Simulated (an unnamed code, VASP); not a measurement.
Nb: VASP beside the unnamed code

Contents of INCAR:

```
ALGO = Normal ; EDIFF = 1E-6
ENCUT = 520 ; ISIF = 2
ISMEAR = -1 ; LASPH = T
LCHARG = F ; LREAL = F
LWAVE = F ; NBANDS = 12
NELM = 100 ; PREC = Accurate
SIGMA = 0.1
```

Contents of KPOINTS:

```
k-points
0
Gamma
  14 14 14
```

The input POSCAR:

```
Nb
1.0
   -1.6231103068      1.6231103068      1.6231103068
    1.6231103068     -1.6231103068      1.6231103068
    1.6231103068      1.6231103068     -1.6231103068
Nb
1
Direct
    0.0000000000      0.0000000000      0.0000000000
```

Input for the unnamed code:

```yaml
crystal:
  lattice:
    - [-1.6231103068, 1.6231103068, 1.6231103068]
    - [1.6231103068, -1.6231103068, 1.6231103068]
    - [1.6231103068, 1.6231103068, -1.6231103068]
  atoms:
    - { symbol: Nb, position: [0.0, 0.0, 0.0] }
hamiltonian:
  xc: lda
  pseudopotentials:
    kind: paw
    paw:
      Nb: "pseudopotentials/Nb.paw"
basis:
  ecutwfc: 420
  fft_grid_basis: typed
kpoints:
  mp_grid: { grid: [14, 14, 14], shift: [0, 0, 0] }
magnetization:
  spin_polarized: false
scf:
  occupations: { method: fermi_dirac, width: 0.1 }
  lower_state_search: "off"
output:
  stress: true
```

Alike in both runs: task single point; functional LDA; k mesh 14 × 14 × 14; occupations fermi-dirac, width 0.1 eV; no spin polarisation.

```csv
,VASP,unnamed code
version,VASP 6.6.1,unnamed code
potentials or method,"VASP PAW LDA potentials, release 64 (Nb_sv), cutoff 520 eV","plane waves (420 eV) with PAW, scalar-relativistic"
valence electrons in the cell,13,13
```

The unnamed code gave:

- pressure (GPa): 0.5

**Question.** Which values does VASP return?

**Answer.** Pressure (GPa): 0.4.

LDA's correlation is that of Perdew and Zunger in VASP and of Perdew and Wang (1992) in the unnamed code.

Run times:

- unnamed code: 0.59 s of wall time on 2 threads of an Arm Neoverse V2, started by `dft run input.yaml --threads 2 --pin off --max-ram 5120MiB --backend cpu --events-out ev --progress --plain --runs-dir out`.

Each time is that of a single run on a shared host, so it is rough. A time includes anything else that the run computed. The unnamed code was a development build.
